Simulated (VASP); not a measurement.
# NiO (Fm-3m) in VASP: a series of runs, part 2 of 3

VASP 6.6.1. The steps go on from the part before.

## Step 3: Single point, PBE

This run uses another cell than the first one: it holds 2 atoms, not 4.

INCAR

```
SYSTEM = NiO
PREC = Accurate
ENCUT = 520
EDIFF = 1E-6
ISMEAR = 0
SIGMA = 0.05
LREAL = .FALSE.
LASPH = .TRUE.
NELM = 100
ALGO = Normal
ISIF = 2
LWAVE = .FALSE.
LCHARG = .FALSE.
GGA = PE
NBANDS = 15
```

KPOINTS

```
regular mesh
0
G
  14 14 14
  0 0 0
```

POSCAR

```
NiO
1.0
    0.0000000000      2.1084194085      2.1084194085
    2.1084194085      0.0000000000      2.1084194085
    2.1084194085      2.1084194085      0.0000000000
Ni O
1 1
Direct
    0.0000000000      0.0000000000      0.0000000000
    0.5000000000      0.5000000000      0.5000000000
```

Potentials or basis: VASP PAW PBE potentials, release 64 (Ni, O).

Launch:

```console
$ cat potpaw_PBE.64/Ni/POTCAR potpaw_PBE.64/O/POTCAR > POTCAR
$ mpirun -np 1 vasp_std > vasp.out
```

OUTCAR:

```text
SYSTEM = NiO
   PREC = Accurate
   ENCUT = 520
   EDIFF = 1E-6
   ISMEAR = 0
   LREAL = .FALSE.
   LASPH = .TRUE.
   NELM = 100
   ISIF = 2
   GGA = PE

 ion  position               nearest neighbor table
   1  0.000  0.000  0.000-   2 2.11   2 2.11   2 2.11   2 2.11   2 2.11   2 2.11
   2  0.500  0.500  0.500-   1 2.11   1 2.11   1 2.11   1 2.11   1 2.11   1 2.11

  LATTYP: Found a face centered cubic cell.
 ALAT       =     4.2168388170

  Lattice vectors:

 A1 = (   0.0000000000,   2.1084194085,   2.1084194085)
 A2 = (   2.1084194085,   0.0000000000,   2.1084194085)
 A3 = (   2.1084194085,   2.1084194085,   0.0000000000)

Analysis of symmetry for initial positions (statically):
=====================================================================
 Subroutine PRICEL returns:
 Original cell was already a primitive cell.

 Routine SETGRP: Setting up the symmetry group for a
 face centered cubic supercell.

 Subroutine GETGRP returns: Found 48 space group operations
 (whereof 48 operations were pure point group operations)
 out of a pool of 48 trial point group operations.

The static configuration has the point symmetry O_h .

Analysis of symmetry for dynamics (positions and initial velocities):
[... 166 lines left out ...]

 k-point     1 :       0.0000    0.0000    0.0000
  band No.  band energies     occupation
      1     -12.7361      2.00000
      2       4.4531      2.00000
      3       4.4531      2.00000
      4       4.4531      2.00000
      5       5.6721      2.00000
      6       5.6721      2.00000
      7       5.6721      2.00000
      8       5.9747      2.00000
      9       5.9747      2.00000
     10       8.9426      0.00000
     11      25.2132      0.00000
     12      26.3425      0.00000
     13      26.3425      0.00000
     14      26.3425      0.00000
[... 401 lines left out ...]
      2       1.3701      2.00000
      3       3.0186      2.00000
      4       3.2577      2.00000
      5       5.6298      2.00000
      6       6.2437      2.00000
      7       6.4823      2.00000
      8       6.9588      2.00000
      9       7.5722      0.00000
     10      12.3471      0.00000
     11      19.9669      0.00000
     12      21.8201      0.00000
     13      23.6230      0.00000
     14      25.9494      0.00000
     15      31.4955      0.00000

 [... further k-points ...]
[... 5 lines left out ...]
  --------------------------------------------------------------------------------------
  -------------------------------------------------------------------------------------
  Total       -0.8785390     -0.8785390     -0.8785390      0.0000000      0.0000000      0.0000000
  in kB      -75.0880118    -75.0880118    -75.0880118      0.0000000      0.0000000      0.0000000
  external PRESSURE =     -75.0880118 kB  Pullay stress =       0.0000000 kB

 VOLUME and BASIS-vectors are now :
 -----------------------------------------------------------------------------
  energy-cutoff  :      520.00
  volume of cell :       18.75
      direct lattice vectors                 reciprocal lattice vectors
     0.000000000  2.108419409  2.108419409    -0.237144468  0.237144468  0.237144468
     2.108419409  0.000000000  2.108419409     0.237144468 -0.237144468  0.237144468
     2.108419409  2.108419409  0.000000000     0.237144468  0.237144468 -0.237144468

 POSITION                                       TOTAL-FORCE (eV/Angst)
 -----------------------------------------------------------------------------------
      0.00000      0.00000      0.00000         0.000000      0.000000      0.000000
      2.10842      2.10842      2.10842         0.000000      0.000000     -0.000000
 -----------------------------------------------------------------------------------
    total drift:                                0.000000     -0.000000     -0.000000

  FREE ENERGIE OF THE ION-ELECTRON SYSTEM (eV)
  ---------------------------------------------------
  free  energy   TOTEN  =       -11.3625740430 eV

  energy  without entropy=      -11.3594577635  energy(sigma->0) =      -11.36101590
```

OSZICAR:

```text
N       E                     dE             d eps       ncg     rms          rms(c)
DAV:   1     0.802029639514E+02    0.80203E+02   -0.76974E+03  3215   0.137E+03
DAV:   2    -0.923589241075E+01   -0.89439E+02   -0.78550E+02  3470   0.262E+02
DAV:   3    -0.135560146667E+02   -0.43201E+01   -0.42013E+01  3652   0.626E+01
DAV:   4    -0.135972429655E+02   -0.41228E-01   -0.41210E-01  3755   0.594E+00
DAV:   5    -0.135982048110E+02   -0.96185E-03   -0.96184E-03  3856   0.933E-01    0.125E+01
DAV:   6    -0.131248911206E+02    0.47331E+00   -0.13617E+01  3237   0.693E+01    0.154E+01
DAV:   7    -0.114360125192E+02    0.16889E+01   -0.68240E+00  3401   0.624E+01    0.464E+00
DAV:   8    -0.113650513313E+02    0.70961E-01   -0.40796E-01  3956   0.110E+01    0.175E+00
DAV:   9    -0.113634576142E+02    0.15937E-02   -0.30261E-02  3603   0.216E+00    0.285E-01
DAV:  10    -0.113626475777E+02    0.81004E-03   -0.42283E-03  3993   0.142E+00    0.105E-01
DAV:  11    -0.113625914203E+02    0.56157E-04   -0.55466E-04  4691   0.324E-01    0.583E-02
DAV:  12    -0.113625731520E+02    0.18268E-04   -0.50718E-05  4393   0.113E-01    0.565E-03
DAV:  13    -0.113625740430E+02   -0.89103E-06   -0.34391E-06  3657   0.202E-02
   1 F= -.11362574E+02 E0= -.11361016E+02  d E =-.311628E-02
```

stdout:

```text
POSCAR found type information on POSCAR NiO
 POSCAR found :  2 types and       2 ions
 scaLAPACK will be used
 LDA part: xc-table for (Slater+PW92), standard interpolation
 POSCAR, INCAR and KPOINTS ok, starting setup
 FFT: planning ... GRIDC
 FFT: planning ... GRID_SOFT
 FFT: planning ... GRID
 WAVECAR not read
 entering main loop
```

Wall time 12 s (1 thread of Intel Xeon 6975P-C (Granite Rapids), shared host); peak memory 0.15 GiB.

Results:

```yaml
Free_energy: -11.3626 eV
Pressure: -7.5 GPa
Band_gap_on_the_k_mesh: zero (band 8 reaches 8.68 eV, above the bottom of band 9 at 5.97 eV)
```

Caveat: the run has no spin polarisation; semilocal functionals often make such compounds metallic where correlation or magnetic order opens a gap, which also shifts bond lengths. With open d or f shells a metallic result of PBE can be an artefact of self-interaction; +U or a hybrid may open a gap.

## Step 4: Single point, PBE, collinear spin, ferromagnetic start

This run uses another cell than the first one: it holds 2 atoms, not 4.

INCAR

```
PREC     = Accurate       # precision mode
ENCUT    = 520            # plane-wave cutoff, eV
EDIFF    = 1E-6           # SCF threshold, eV
ISMEAR   = 0              # smearing method
SIGMA    = 0.05           # smearing width, eV
LREAL    = F              # projectors in reciprocal space
LASPH    = T              # aspherical terms in the spheres
NELM     = 150            # most SCF steps
ALGO     = Normal         # electronic algorithm
ISIF     = 2              # what is computed and relaxed
LWAVE    = F              # write WAVECAR
LCHARG   = F              # write CHGCAR
ISPIN    = 2              # spin polarisation
MAGMOM   = 2 0            # initial moments
LORBIT   = 11             # projections on sites
LMAXMIX  = 4              # l up to which the mixer works
GGA      = PE             # functional
NBANDS   = 19             # bands
```

KPOINTS

```
Automatic mesh
0
Gamma
  14 14 14
```

POSCAR

```
NiO
1.0
    0.0000000000      2.0859016414      2.0859016414
    2.0859016414      0.0000000000      2.0859016414
    2.0859016414      2.0859016414      0.0000000000
Ni O
1 1
Direct
    0.0000000000      0.0000000000      0.0000000000
    0.5000000000      0.5000000000      0.5000000000
```

Potentials or basis: VASP PAW PBE potentials, release 64 (Ni, O).

Launch:

```console
$ cat potpaw_PBE.64/Ni/POTCAR potpaw_PBE.64/O/POTCAR > POTCAR
$ mpirun -np 1 vasp_std > vasp.out
```

OUTCAR:

```text
PREC = Accurate
   ENCUT = 520
   EDIFF = 1E-6
   ISMEAR = 0
   LREAL = F
   LASPH = T
   NELM = 150
   ISIF = 2
   ISPIN = 2
   LORBIT = 11
   GGA = PE

 ion  position               nearest neighbor table
   1  0.000  0.000  0.000-   2 2.09   2 2.09   2 2.09   2 2.09   2 2.09   2 2.09
   2  0.500  0.500  0.500-   1 2.09   1 2.09   1 2.09   1 2.09   1 2.09   1 2.09

  LATTYP: Found a face centered cubic cell.
 ALAT       =     4.1718032828

  Lattice vectors:

 A1 = (   0.0000000000,   2.0859016414,   2.0859016414)
 A2 = (   2.0859016414,   0.0000000000,   2.0859016414)
 A3 = (   2.0859016414,   2.0859016414,   0.0000000000)

Analysis of symmetry for initial positions (statically):
=====================================================================
 Subroutine PRICEL returns:
 Original cell was already a primitive cell.

 Routine SETGRP: Setting up the symmetry group for a
 face centered cubic supercell.

 Subroutine GETGRP returns: Found 48 space group operations
 (whereof 48 operations were pure point group operations)
 out of a pool of 48 trial point group operations.

[... 716 lines left out ...]
 spin component 2

 k-point     1 :       0.0000    0.0000    0.0000
  band No.  band energies     occupation
      1     -12.0443      1.00000
      2       5.4119      1.00000
      3       5.4119      1.00000
      4       5.4119      1.00000
      5       6.1045      1.00000
      6       6.1047      1.00000
[... 517 lines left out ...]
     18      38.4964      0.00000
     19      39.3938      0.00000

 [... further k-points ...]
[... 5 lines left out ...]
  --------------------------------------------------------------------------------------
  -------------------------------------------------------------------------------------
  Total        0.5848670      0.5848670      0.5848670      0.0000000      0.0000000      0.0000000
  in kB       51.6245463     51.6245463     51.6245463      0.0000000      0.0000000      0.0000000
  external PRESSURE =      51.6245463 kB  Pullay stress =       0.0000000 kB

 VOLUME and BASIS-vectors are now :
 -----------------------------------------------------------------------------
  energy-cutoff  :      520.00
  volume of cell :       18.15
      direct lattice vectors                 reciprocal lattice vectors
     0.000000000  2.085901641  2.085901641    -0.239704495  0.239704495  0.239704495
     2.085901641  0.000000000  2.085901641     0.239704495 -0.239704495  0.239704495
     2.085901641  2.085901641  0.000000000     0.239704495  0.239704495 -0.239704495

 POSITION                                       TOTAL-FORCE (eV/Angst)
 -----------------------------------------------------------------------------------
      0.00000      0.00000      0.00000        -0.000000     -0.000000     -0.000000
      2.08590      2.08590      2.08590         0.000000      0.000000      0.000000
 -----------------------------------------------------------------------------------
    total drift:                                0.000000     -0.000000     -0.000000

  FREE ENERGIE OF THE ION-ELECTRON SYSTEM (eV)
  ---------------------------------------------------
  free  energy   TOTEN  =       -11.4706333303 eV

  energy  without entropy=      -11.4692102013  energy(sigma->0) =      -11.46992177

 total charge

# of ion       s       p       d       tot
------------------------------------------
    1        0.333   0.407   8.256   8.995
    2        1.557   3.422   0.000   4.979
--------------------------------------------------
tot          1.890   3.829   8.256  13.974

 magnetization (x)

# of ion       s       p       d       tot
------------------------------------------
    1        0.012   0.015   1.370   1.397
    2        0.028   0.227   0.000   0.255
--------------------------------------------------
tot          0.039   0.242   1.370   1.652
```

OSZICAR:

```text
N       E                     dE             d eps       ncg     rms          rms(c)
DAV:   1     0.843562372915E+02    0.84356E+02   -0.73865E+03  8486   0.109E+03
DAV:   2    -0.862260430833E+01   -0.92979E+02   -0.80942E+02  8183   0.236E+02
DAV:   3    -0.137654119056E+02   -0.51428E+01   -0.49682E+01  9029   0.561E+01
DAV:   4    -0.138110397263E+02   -0.45628E-01   -0.45582E-01  8810   0.513E+00
DAV:   5    -0.138117312735E+02   -0.69155E-03   -0.69150E-03  8919   0.623E-01    0.152E+01
DAV:   6    -0.127163431674E+02    0.10954E+01   -0.13279E+01 10330   0.617E+01    0.189E+01
DAV:   7    -0.114956347647E+02    0.12207E+01   -0.42448E+00 10053   0.483E+01    0.626E+00
DAV:   8    -0.114713727725E+02    0.24262E-01   -0.21438E-01  9942   0.659E+00    0.390E+00
DAV:   9    -0.114704722997E+02    0.90047E-03   -0.26311E-02 11800   0.271E+00    0.118E+00
DAV:  10    -0.114704922226E+02   -0.19923E-04   -0.44012E-03  9207   0.639E-01    0.244E-01
DAV:  11    -0.114706288059E+02   -0.13658E-03   -0.14408E-04  9708   0.179E-01    0.115E-01
DAV:  12    -0.114706221940E+02    0.66119E-05   -0.15499E-04 10481   0.328E-01    0.353E-02
DAV:  13    -0.114706337110E+02   -0.11517E-04   -0.28775E-05  8697   0.477E-02    0.287E-02
DAV:  14    -0.114706333303E+02    0.38067E-06   -0.73113E-06 10218   0.550E-02
   1 F= -.11470633E+02 E0= -.11469922E+02  d E =-.142313E-02  mag=     1.6939
```

Wall time 28 s (1 thread of Intel Xeon 6975P-C (Granite Rapids), shared host); peak memory 0.18 GiB.

Results:

* Free energy: -11.4706 eV
* Pressure: 5.2 GPa
* Net moment: 1.69 μB per cell
* Site moments: Ni +1.40; O +0.26 μB
* Valence electrons inside the program's atomic spheres: Ni 8.99; O 4.98

Levels at points of the mesh, in eV from the Fermi level:
Spin up:
```
           k point  band 7  band 8  band 9  band 10  band 11  band 12
(0.00, 0.00, 0.00)   -2.66   -2.66   -2.66     1.52    17.83    18.92
(0.50, 0.00, 0.00)   -1.42    0.29    0.29     5.57     9.97    14.01
(0.50, 0.50, 0.00)   -2.21   -1.64   -1.64     6.13    10.56    12.21
```
Spin down:
```tsv
k point	band 3	band 4	band 5	band 6	band 7	band 8	band 9	band 10	band 11	band 12
(0.00, 0.00, 0.00)	-2.57	-2.57	-1.87	-1.87	-1.87	-0.66	-0.66	1.86	17.78	19.14
(0.50, 0.00, 0.00)	-4.88	-4.88	-0.98	-0.98	-0.60	2.17	2.17	5.74	10.47	14.28
(0.50, 0.50, 0.00)	-3.92	-3.92	-2.86	-0.78	-0.78	-0.23	0.31	6.57	10.89	12.47
```

Caveat: a cell with one magnetic atom can't hold antiferromagnetic order, which such compounds often take; semilocal functionals often make such compounds metallic where correlation or magnetic order opens a gap, which also shifts bond lengths.

[end of part 2 of 3]
